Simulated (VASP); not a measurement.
# Ba (Cmcm) in VASP: further runs

Aim: see how the results for Ba move with the level of theory and the settings. Levels: PBE, LDA, PBEsol. Tasks: single point.

All numbers are computed with VASP 6.6.1; they aren't measurements. Logs are shortened: lines on timing, memory, paths and dates and some standing lists are left out, and cuts for length are marked.

## (1) The cell of the first run

Symmetry: Cmcm, No. 63, orthorhombic system. The conventional cell has a = 4.349 Å, b = 7.890 Å, c = 7.330 Å, α = 90.00°, β = 90.00°, γ = 90.00°. Within 5.7 Å of Ba (site symmetry m2m) lie 12 Ba at 4.35 to 4.55 Å.

## (2) Single point, PBE (62.88 Å³/atom)

File INCAR:

```
SYSTEM = Ba
ALGO = Normal
EDIFF = 1E-7
ENCUT = 520
GGA = PE
ISIF = 2
ISMEAR = -1
LASPH = .TRUE.
LCHARG = .FALSE.
LREAL = .FALSE.
LWAVE = .FALSE.
NBANDS = 17
NELM = 60
PREC = Accurate
SIGMA = 0.03
```

File KPOINTS:

```
k-points
0
G
  11 11 6
  0 0 0
```

File POSCAR:

```
Ba
1.0
    2.1745275987     -3.9448117421      0.0000000000
    2.1745275987      3.9448117421      0.0000000000
    0.0000000000      0.0000000000      7.3300901372
Ba
2
Direct
    0.6495962400      0.3504037600      0.2500000000
    0.3504037600      0.6495962400      0.7500000000
```

Potentials or basis: VASP PAW PBE potentials, release 64 (Ba_sv).

On the command line:

```console
cat potpaw_PBE.64/Ba_sv/POTCAR > POTCAR
mpirun -np 1 vasp_std > vasp.out
```

OUTCAR:

```text
SYSTEM = Ba
   EDIFF = 1E-7
   ENCUT = 520
   GGA = PE
   ISIF = 2
   ISMEAR = -1
   LASPH = .TRUE.
   LREAL = .FALSE.
   NELM = 60
   PREC = Accurate

 ion  position               nearest neighbor table
   1  0.650  0.350  0.250-   2 4.36   2 4.36   2 4.55   2 4.55   2 4.55   2 4.55
   2  0.350  0.650  0.750-   1 4.36   1 4.36   1 4.55   1 4.55   1 4.55   1 4.55

  LATTYP: Found a base centered orthorhombic cell.
 ALAT       =     4.3490551974
 B/A-ratio  =     1.8141005635
 C/A-ratio  =     1.6854442642

  Lattice vectors:

 A1 = (   2.1745275987,  -3.9448117421,   0.0000000000)
 A2 = (   2.1745275987,   3.9448117421,   0.0000000000)
 A3 = (   0.0000000000,   0.0000000000,   7.3300901372)

Analysis of symmetry for initial positions (statically):
=====================================================================
 Subroutine PRICEL returns:
 Original cell was already a primitive cell.

 Routine SETGRP: Setting up the symmetry group for a
 base centered orthorhombic supercell.

 Subroutine GETGRP returns: Found  8 space group operations
 (whereof  4 operations were pure point group operations)
 out of a pool of  8 trial point group operations.

The static configuration has the point symmetry C_2h.
 The point group associated with its full space group is D_2h.

Analysis of symmetry for dynamics (positions and initial velocities):
=====================================================================
 Subroutine PRICEL returns:
 Original cell was already a primitive cell.

 Routine SETGRP: Setting up the symmetry group for a
 base centered orthorhombic supercell.

 Subroutine GETGRP returns: Found  8 space group operations
 (whereof  4 operations were pure point group operations)
 out of a pool of  8 trial point group operations.

The dynamic configuration has the point symmetry C_2h.
 The point group associated with its full space group is D_2h.

 Subroutine INISYM returns: Found  8 space group operations
 (whereof  4 operations are pure point group operations),
 and found     1 'primitive' translations

----------------------------------------------------------------------------------------

                                     Primitive cell

  volume of cell :     125.7565

  direct lattice vectors                    reciprocal lattice vectors
     2.174527599 -3.944811742  0.000000000     0.229934998 -0.126748761  0.000000000
     2.174527599  3.944811742  0.000000000     0.229934998  0.126748761  0.000000000
     0.000000000  0.000000000  7.330090137     0.000000000  0.000000000  0.136423970

  length of vectors
     4.504454457  4.504454457  7.330090137     0.262555426  0.262555426  0.136423970

  position of ions in fractional coordinates (direct lattice)
     0.649596240  0.350403760  0.250000000
     0.350403760  0.649596240  0.750000000

  ion indices of the primitive-cell ions
   primitive index   ion index
                 1           1
                 2           2

----------------------------------------------------------------------------------------

 KPOINTS: k-points

Automatic generation of k-mesh.
 Grid dimensions read from file:
 generate k-points for:   11   11    6

 Generating k-lattice:

  Cartesian coordinates                     Fractional coordinates (reciprocal lattice)
     0.020903182 -0.011522615  0.000000000     0.090909091  0.000000000  0.000000000
     0.020903182  0.011522615  0.000000000     0.000000000  0.090909091  0.000000000
     0.000000000  0.000000000  0.022737328     0.000000000  0.000000000  0.166666667

  Length of vectors
     0.023868675  0.023868675  0.022737328

  Shift w.r.t. Gamma in fractional coordinates (k-lattice)
     0.000000000  0.000000000  0.000000000

 Subroutine IBZKPT returns following result:
 ===========================================

 Found    144 irreducible k-points:

 Following reciprocal coordinates:
            Coordinates               Weight
  0.000000  0.000000  0.000000      1.000000
  0.090909  0.000000  0.000000      4.000000
  0.181818  0.000000  0.000000      4.000000
  0.272727  0.000000  0.000000      4.000000
  0.363636  0.000000  0.000000      4.000000
  0.454545  0.000000  0.000000      4.000000
[... 16 lines left out ...]
 -0.272727  0.181818  0.000000      4.000000
 -0.181818  0.181818  0.000000      2.000000
 [... further k-points ...]
   k-points           NKPTS =    144   k-points in BZ     NKDIM =    144   number of bands    NBANDS=     17
   number of dos      NEDOS =    301   number of ions     NIONS =      2
   total plane-waves  NPLWV =  72576
   dimension x,y,z NGX =    36 NGY =   36 NGZ =   56
   dimension x,y,z NGXF=    72 NGYF=   72 NGZF=  112
   ions per type =               2
   NGX,Y,Z   is equivalent  to a cutoff of  13.29, 13.29, 12.70 a.u.
   NGXF,Y,Z  is equivalent  to a cutoff of  26.57, 26.57, 25.40 a.u.
 SYSTEM =  Ba
   PREC   = accura    normal or accurate (medium, high low for compatibility)
   ISTART =      0    job   : 0-new  1-cont  2-samecut
   ICHARG =      2    charge: 1-file 2-atom 10-const
   ISPIN  =      1    spin polarized calculation?
   LNONCOLLINEAR =      F non collinear calculations
   LSORBIT =      F    spin-orbit coupling
   LASPH  =      T    aspherical Exc in radial PAW
   ENCUT  =  520.0 eV  38.22 Ry    6.18 a.u.   8.38  8.38 13.63*2*pi/ulx,y,z
   NELM   =     60;   NELMIN=  2; NELMDL= -5     # of ELM steps
   EDIFF  = 0.1E-06   stopping-criterion for ELM
   LREAL  =      F    real-space projection
   EDIFFG = 0.1E-05   stopping-criterion for IOM
   NSW    =      0    number of steps for IOM
   IBRION =     -1    ionic relax: 0-MD 1-quasi-New 2-CG
   NFREE  =      0    steps in history (QN), initial steepest desc. (CG)
   ISIF   =      2    stress and relaxation
   ISYM   =      2    0-nonsym 1-usesym 2-fastsym
   POTIM  = 0.5000    time-step for ionic-motion
   TEBEG  =    0.0;   TEEND  =   0.0 temperature during run
   PSTRESS=    0.0 pullay stress
   NELECT =      20.0000    total number of electrons
   NUPDOWN=      -1.0000    fix difference up-down
   EMIN   =  10.00;   EMAX   =-10.00  energy-range for DOS
   EFERMI =   0.00;   METHOD = LEGACY
   ISMEAR =    -1;   SIGMA  =   0.03  broadening in eV -4-tet -1-fermi 0-gaus
   EFERMI_NEDOS =   21; number of points for ismear=-14 and -15
   IALGO  =     38    algorithm
   IMIX   =      4    mixing-type and parameters
     AMIX     =   0.40;   BMIX     =  1.00
     AMIX_MAG =   1.60;   BMIX_MAG =  1.00
  volume/ion in A,a.u.               =      62.88       424.32
  Fermi-wavevector in a.u.,A,eV,Ry     =   0.886968  1.676127 10.703872  0.786712
  Thomas-Fermi vector in A             =   2.008204
   LORBIT       =      0    0 simple, 1 ext, 2 COOP (PROOUT), +10 PAW based schemes
   GGA     = PE    functional components
   LHFCALC =     F    Hartree Fock is set to
   AEXX    =    0.0000 exact exchange contribution
   IVDW    =     0    specifies the selected vdW correction
   LEPSILON=     F    determine dielectric tensor
   LRPA    =     F    only Hartree local field effects (RPA)
 non-spin polarized calculation
  energy-cutoff  :      520.00
  volume of cell :      125.76
 maximum number of plane-waves:      3408
 NGX is ok and might be reduce to    36

 number of electron      20.0000001 magnetization

 Free energy of the ion-electron system (eV)
  ---------------------------------------------------
  ext. energy  EPLUGINS =         0.00000000
  ---------------------------------------------------
  free energy    TOTEN  =        -3.78905545 eV

  energy without entropy =       -3.77984544  energy(sigma->0) =       -3.78445045

 E-fermi :   1.6638     XC(G=0):  -7.4137

 val. band max:        1.6564129129   @ k =   0.3636   0.3636   0.0000
 cond. band min:       1.6663871084   @ k =  -0.4545   0.1818   0.0000
 fundamental gap:      0.0099741955
 Fermi energy:         1.6638466426

 k-point     1 :       0.0000    0.0000    0.0000
  band No.  band energies     occupation
      1     -27.2142      2.00000
      2     -27.1748      2.00000
      3     -12.6243      2.00000
      4     -12.2520      2.00000
      5     -12.1934      2.00000
      6     -12.1720      2.00000
[... 9 lines left out ...]
     16       3.9827      0.00000
     17       4.1325      0.00000

 k-point     2 :       0.0909    0.0000    0.0000
  band No.  band energies     occupation
      1     -27.2112      2.00000
      2     -27.1730      2.00000
      3     -12.6126      2.00000
      4     -12.2647      2.00000
      5     -12.2230      2.00000
      6     -12.1936      2.00000
[... 9 lines left out ...]
     16       4.0047      0.00000
     17       4.0232      0.00000

 k-point     3 :       0.1818    0.0000    0.0000
  band No.  band energies     occupation
      1     -27.2029      2.00000
      2     -27.1684      2.00000
      3     -12.5796      2.00000
      4     -12.3280      2.00000
      5     -12.2787      2.00000
      6     -12.2668      2.00000
[... 9 lines left out ...]
     16       3.9710      0.00000
     17       4.0261      0.00000

 k-point     4 :       0.2727    0.0000    0.0000
  band No.  band energies     occupation
      1     -27.1917      2.00000
      2     -27.1625      2.00000
      3     -12.5321      2.00000
      4     -12.4377      2.00000
      5     -12.3786      2.00000
      6     -12.3018      2.00000
[... 9 lines left out ...]
     16       4.3429      0.00000
     17       4.4949      0.00000
[... 343 lines left out ...]
      1     -27.1875      2.00000
      2     -27.1639      2.00000
      3     -12.4987      2.00000
      4     -12.4336      2.00000
      5     -12.4239      2.00000
      6     -12.2965      2.00000
[... 9 lines left out ...]
     16       4.2694      0.00000
     17       4.9650      0.00000

 k-point    23 :      -0.2727    0.1818    0.0000
  band No.  band energies     occupation
      1     -27.1974      2.00000
      2     -27.1681      2.00000
      3     -12.5444      2.00000
      4     -12.3930      2.00000
      5     -12.3427      2.00000
      6     -12.2487      2.00000
[... 9 lines left out ...]
     16       4.1041      0.00000
     17       4.5153      0.00000

 k-point    24 :      -0.1818    0.1818    0.0000
  band No.  band energies     occupation
      1     -27.2042      2.00000
      2     -27.1709      2.00000
      3     -12.5764      2.00000
      4     -12.3483      2.00000
      5     -12.2789      2.00000
      6     -12.2247      2.00000
[... 9 lines left out ...]
     16       4.2175      0.00000
     17       4.2223      0.00000

 [... further k-points ...]

------------------------ aborting loop because EDIFF is reached ----------------------------------------

  FORCE on cell =-STRESS in cart. coord.  units (eV):
  Direction    XX          YY          ZZ          XY          YZ          ZX
  --------------------------------------------------------------------------------------
  -------------------------------------------------------------------------------------
  Total        0.1827757      0.0557108      0.0649300      0.0000000      0.0000000      0.0000000
  in kB        2.3286191      0.7097732      0.8272290      0.0000000      0.0000000      0.0000000
  external PRESSURE =       1.2885404 kB  Pullay stress =       0.0000000 kB

 VOLUME and BASIS-vectors are now :
 -----------------------------------------------------------------------------
  energy-cutoff  :      520.00
  volume of cell :      125.76
      direct lattice vectors                 reciprocal lattice vectors
     2.174527599 -3.944811742  0.000000000     0.229934998 -0.126748761  0.000000000
     2.174527599  3.944811742  0.000000000     0.229934998  0.126748761  0.000000000
     0.000000000  0.000000000  7.330090137     0.000000000  0.000000000  0.136423970

 POSITION                                       TOTAL-FORCE (eV/Angst)
 -----------------------------------------------------------------------------------
      2.17453     -1.18026      1.83252         0.000000     -0.026420      0.000000
      2.17453      1.18026      5.49757         0.000000      0.026420      0.000000
 -----------------------------------------------------------------------------------
    total drift:                               -0.000000     -0.000000      0.000000

  FREE ENERGIE OF THE ION-ELECTRON SYSTEM (eV)
  ---------------------------------------------------
  free  energy   TOTEN  =        -3.7890554486 eV

  energy  without entropy=       -3.7798454448  energy(sigma->0) =       -3.78445045
```

Wall time 5 min (1 thread of Oxide Virtual Turin-like, shared host); peak memory 0.39 GiB.

Results:

- Free energy: -3.7891 eV
- Pressure: 0.1 GPa
- Largest force: 0.026 eV/Å
- Band gap on the k mesh: zero (bands 10 and 11 overlap by 0.42 eV)

Forces in eV/Å, atoms in the order of the input:
```
Ba   0.000 -0.026  0.000
Ba   0.000  0.026  0.000
```

Stress tensor (GPa, compression positive):
```
0.23 0.00 0.00
0.00 0.07 0.00
0.00 0.00 0.08
```

Caveat: spin-orbit coupling is left out, which moves the levels of the heavy elements.

(Part 1 of 2 ends here.)
